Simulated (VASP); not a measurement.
Set up this calculation in VASP 6.6.1, as the native input.

- Task: single point
- Functional: LDA
- Potentials or basis: VASP PAW LDA potentials, release 64 (Ba_sv, O)
- Cutoff: 600 eV
- k mesh: 8 × 8 × 8
- Occupations: fermi-dirac, width 0.05 eV
- Spin: no spin polarisation
- Dipole correction: no
- Further INCAR settings: ALGO = Normal; EDIFF = 1e-06; NBANDS = 15

The structure of BaO lies in POSCAR:

```
BaO
1.0
    0.0000000000      2.7861883605      2.7861883605
    2.7861883605      0.0000000000      2.7861883605
    2.7861883605      2.7861883605      0.0000000000
Ba O
1 1
Direct
    0.0000000000      0.0000000000      0.0000000000
    0.5000000000      0.5000000000      0.5000000000
```

The input as run:

INCAR

```
SYSTEM = BaO
PREC = Accurate
ENCUT = 600
EDIFF = 1E-6
ISMEAR = -1
SIGMA = 0.05
LREAL = .FALSE.
LASPH = .TRUE.
NELM = 120
ALGO = Normal
ISIF = 2
LWAVE = .FALSE.
LCHARG = .FALSE.
GGA = CA
NBANDS = 15
GGA_COMPAT = .FALSE.
```

KPOINTS

```
regular mesh
0
G
  8 8 8
  0 0 0
```

Potentials or basis: VASP PAW LDA potentials, release 64 (Ba_sv, O).

Launch:

```bash
$ cat potpaw_LDA.64/Ba_sv/POTCAR potpaw_LDA.64/O/POTCAR > POTCAR
$ mpirun -np 1 vasp_std > vasp.out
```

Results of the run:

```yaml
Pressure: -3.9 GPa
Band_gap_on_the_k_mesh: 1.89 eV
```

Caveat: the cell stands under tension; spin-orbit coupling is left out, which moves the levels of the heavy elements.

Run time: 7.8 s on 1 thread of Intel(R) Xeon(R) 6975P-C (Granite Rapids), on a shared host, peak memory 0.16 GiB.
